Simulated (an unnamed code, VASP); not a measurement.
One calculation of TiO2, two programs

```xyz
3
Lattice="1.4973 0.8645 6.9815 -1.4973 0.8645 6.9815 0.0000 -1.7290 6.9815" Properties=species:S:1:pos:R:3 pbc="T T T"
Ti    0.0000    0.0000    0.0000
O     0.0000    0.0000   12.9955
O     0.0000    0.0000    7.9492
```

Alike in both runs: task single point; functional PBEsol; dispersion D3(BJ); k mesh 8 × 8 × 8; no spin polarisation.

```csv
,VASP,unnamed code
version,VASP 6.6.1,unnamed code
potentials or method,"VASP PAW PBE potentials, release 64 (Ti_sv, O), cutoff 520 eV","plane waves, PAW"
occupations,"gaussian, width 0.01 eV",fixed
valence electrons in the cell,24,24
```

```csv
,VASP,unnamed code,unnamed code less VASP
gap on the k mesh at the Fermi level (eV),2.66,2.68,+0.025
```

VASP's potentials were made for PBE, not for PBEsol.
